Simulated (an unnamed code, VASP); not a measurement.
# Two plane-wave programs on SnO

Contents of INCAR:

```
SYSTEM = SnO
PREC     = Accurate       ! precision mode
ENCUT    = 520            ! plane-wave cutoff, eV
EDIFF    = 1E-6           ! SCF threshold, eV
ISMEAR   = 0              ! smearing method
SIGMA    = 0.05           ! smearing width, eV
LREAL    = .FALSE.        ! projectors in reciprocal space
LASPH    = .TRUE.         ! aspherical terms in the spheres
NELM     = 60             ! most SCF steps
ALGO     = Normal         ! electronic algorithm
ISIF     = 2              ! what is computed and relaxed
LWAVE    = .FALSE.        ! write WAVECAR
LCHARG   = .FALSE.        ! write CHGCAR
GGA      = PS             ! functional
NBANDS   = 50             ! bands
```

Contents of KPOINTS:

```
Automatic mesh
0
G
  7 8 3
  0 0 0
```

POSCAR

```
SnO
1.0
    0.0000000000      0.0000000000     -3.8941645687
   -3.3156086772      0.0000000000      0.0000000000
    0.0000000000     11.4100010796     -1.1682493706
Sn O
4 4
Direct
    0.2137575197      0.0000000000      0.8668940608
    0.3637575197      0.0000000000      0.3668940608
    0.9338939561      0.5000000000      0.1331059392
    0.7838939561      0.5000000000      0.6331059392
    0.2183697676      0.0000000000      0.1926783149
    0.0683697676      0.0000000000      0.6926783149
    0.5339767566      0.5000000000      0.8073216851
    0.6839767566      0.5000000000      0.3073216851
```

Input for the unnamed code:

```yaml
crystal:
  lattice:
    - [0.0, 0.0, -3.8941645687]
    - [-3.3156086772, 0.0, 0.0]
    - [0.0, 11.4100010796, -1.1682493706]
  atoms:
    - { symbol: Sn, position: [0.2137575197, 0.0, 0.8668940608] }
    - { symbol: Sn, position: [0.3637575197, 0.0, 0.3668940608] }
    - { symbol: Sn, position: [0.9338939561, 0.5, 0.1331059392] }
    - { symbol: Sn, position: [0.7838939561, 0.5, 0.6331059392] }
    - { symbol: O, position: [0.2183697676, 0.0, 0.1926783149] }
    - { symbol: O, position: [0.0683697676, 0.0, 0.6926783149] }
    - { symbol: O, position: [0.5339767566, 0.5, 0.8073216851] }
    - { symbol: O, position: [0.6839767566, 0.5, 0.3073216851] }
basis:
  ecutwfc: 420
kpoints:
  mp_grid: { grid: [7, 8, 3] }
hamiltonian:
  xc: pbesol
scf:
  occupations: { method: gaussian, width: 0.05 }
output:
  forces: true
  stress: true
  eigenvalues: true
```

Alike in both runs: task single point; functional PBEsol; k mesh 7 × 8 × 3; occupations gaussian, width 0.05 eV; no spin polarisation.

```csv
,VASP,unnamed code
version,VASP 6.6.1,unnamed code
potentials or method,"VASP PAW PBE potentials, release 64 (Sn_d, O)","scalar-relativistic, plane waves, PAW"
plane-wave cutoff (eV),520,420
valence electrons in the cell,80,80
```

```csv
,VASP,unnamed code,unnamed code less VASP
gap on the k mesh at the Fermi level (eV),1.08,1.09,+0.010
least direct gap on the mesh (eV),1.80,1.81,+0.013
pressure (GPa),0.9,0.7,-0.23
"traceless stress, the component that is largest in VASP (GPa)",0.71,0.72,+0.006
rms of the force components (eV/Å),0.098,0.105,+0.0078
```

VASP's potentials were made for PBE, not for PBEsol. Atom by atom the forces differ by 0.036 eV/Å (rms over components). With one functional, cell and mesh, what is left measures potentials, basis and numerics.

Run times:

|  | unnamed code | VASP |
| --- | --- | --- |
| wall time | 32 s | not given |
| run on | 2 threads | 1 core |
| processor | Intel Xeon at 2.5 GHz (Skylake/Cascade Lake) | virtual AMD Turin |
| launch command | `dft run input.yaml --threads 2 --pin off --max-ram 5120MiB --backend cpu --events-out ev --progress --plain --runs-dir out` | `mpirun -np 1 vasp_std > vasp.out` |

Each run was timed once on a host shared with other jobs, which can slow it. A time includes anything else that the run computed. The unnamed code was a development build. These times show the scale of the cost.
